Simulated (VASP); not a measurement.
Runs of VASP 6.6.1 on Sr. The structure is that of space group P6_3/mmc (No. 194), or close to it. The cells are those of the table. This isn't the form of Sr at room conditions, which is fcc.

| cell | gap on the mesh (eV) | pressure (GPa) |
| --- | --- | --- |
| a = 4.395, b = 4.395, c = 7.188 Å, angles 90.0, 90.0, 120.0°, 2 atoms | none | -2.0 |
| a = 4.267, b = 4.267, c = 7.050 Å, angles 90.0, 90.0, 120.0°, 2 atoms | none | -1.4 |
| a = 4.310, b = 4.310, c = 6.909 Å, angles 90.0, 90.0, 120.0°, 2 atoms | none | -1.4 |
| a = 4.310, b = 4.310, c = 7.191 Å, angles 90.0, 90.0, 120.0°, 2 atoms | none | -1.7 |
| a = 4.310, b = 4.310, c = 7.120 Å, angles 90.0, 90.0, 120.0°, 2 atoms | none | -1.6 |
| a = 4.252, b = 4.252, c = 6.955 Å, angles 90.0, 90.0, 120.0°, 2 atoms | none | -1.2 |
| a = 4.339, b = 4.339, c = 7.097 Å, angles 90.0, 90.0, 120.0°, 2 atoms | none | -1.7 |
| a = 4.396, b = 4.396, c = 7.050 Å, angles 90.0, 90.0, 120.0°, 2 atoms | none | (a) |
| a = 4.353, b = 4.353, c = 7.050 Å, angles 90.0, 90.0, 120.0°, 2 atoms | none | -1.7 |
| a = 4.296, b = 4.296, c = 7.026 Å, angles 90.0, 90.0, 120.0°, 2 atoms | none | -1.5 |
| a = 4.224, b = 4.224, c = 7.050 Å, angles 90.0, 90.0, 120.0°, 2 atoms | none | -1.2 |

Alike in all rows: task single point; level LDA; potentials or basis VASP PAW LDA potentials, release 64 (Sr_sv); no spin polarisation; k mesh 10 × 10 × 5; cutoff (eV) 520; smearing fermi-dirac 0.08 eV.

Fill in the values left out.

(a) -1.9.

A k mesh can miss the band edges, and the runs leave out spin-orbit coupling on Sr.

A gap of «none» marks levels without a gap at the run's occupations.

Timing: 11 timed runs behind this (LDA single point; inputs of 2 atoms) took 30 s to 2 min of wall time each (median 51 s), on one MPI rank of various AMD EPYC and Intel Xeon processors. Launch command: `mpirun -np 1 vasp_std > vasp.out`. The hosts were shared, so the times are rough.
